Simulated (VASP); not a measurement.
Set up this calculation in VASP 6.6.1, as the native input.

```
Task                   : single point
Functional             : PBE
Dispersion             : D3(BJ)
Potentials or basis    : VASP PAW PBE potentials, release 64 (C, F)
Cutoff                 : 520 eV
k mesh                 : 1 × 1 × 1
Occupations            : fermi-dirac, width 0.02 eV
Spin                   : no spin polarisation
Dipole correction      : no
Further INCAR settings : LREAL = Auto; ALGO = Normal; EDIFF = 1e-07; NBANDS = 117
```

The structure of CF4 lies in POSCAR:

```
CF4
1.0
    8.4371370000      0.0000000000      0.0000000000
    0.0000000000      8.4371370000      0.0000000000
    0.0000000000      0.0000000000      8.4371370000
C F
6 24
Direct
    0.2348901055      0.5601663218      0.0382238667
    0.9282769736      0.0441618999      0.8665380211
    0.7120069284      0.5679296188      0.1684576178
    0.5224758114      0.0557890668      0.5875215728
    0.0720149501      0.5517748497      0.5563735661
    0.4130311028      0.1003302424      0.0799323278
    0.2471572999      0.7193435404      0.0546393877
    0.2919947845      0.4926197121      0.1667390253
    0.0847562390      0.5217646697      0.0151947278
    0.3173943958      0.5180548805     -0.0928276974
    1.0087189529      0.1811159402      0.8713145229
    0.7713161467      0.0780833593      0.8870426070
    0.9543521695     -0.0344311109      0.7321677958
    0.9638696160     -0.0535134134      0.9841845640
    0.5824013525      0.6481938127      0.2164833877
    0.8500869430      0.6473404426      0.1919964083
    0.7128247414      0.4336660647      0.2592585613
    0.7075148833      0.5364971554      0.0131561216
    0.5279990120      0.1805944362      0.6772913608
    0.3882715191     -0.0159414266      0.6198785204
    0.5257589156      0.0994413152      0.4345312871
    0.6361399607     -0.0434152012      0.6037948655
    0.2223384544      0.5173674435      0.5850681339
   -0.0189400741      0.4964835820      0.6739015853
    0.0455486263      0.7173879007      0.5526993339
    0.0403335871      0.5047328258      0.4142400437
    0.5259485534      0.2095853131      0.0945818469
    0.3245769270      0.0977345751      0.2061481282
    0.3251695451      0.1371436780     -0.0502540139
    0.4749596931     -0.0428936972      0.0468168290
```

The input as run:

INCAR

```
SYSTEM = CF4
  PREC = Accurate
  ENCUT = 520
  EDIFF = 1E-7
  ISMEAR = -1
  SIGMA = 0.02
  LREAL = Auto
  LASPH = .True.
  NELM = 80
  ALGO = Normal
  ISIF = 2
  LWAVE = .False.
  LCHARG = .False.
  GGA = PE
  IVDW = 12
  NBANDS = 117
```

KPOINTS

```
Automatic mesh
0
Gamma
  1 1 1
  0 0 0
```

Potentials or basis: VASP PAW PBE potentials, release 64 (C, F).

Launch:

```sh
$ cat potpaw_PBE.64/C/POTCAR potpaw_PBE.64/F/POTCAR > POTCAR
$ mpirun -np 1 vasp_gam > vasp.out
```

Results of the run:

```
Pressure                   : 1.7 GPa
Largest force              : 3.397 eV/Å
Dispersion energy per atom : -0.027 eV
```

Caveat: the k points lie up to 0.74 Å⁻¹ apart.

It took 120 s on 1 thread of Intel(R) Xeon(R) Platinum 8259CL CPU @ 2.50GHz (Skylake/Cascade Lake) (shared host), peak memory 0.5 GiB.
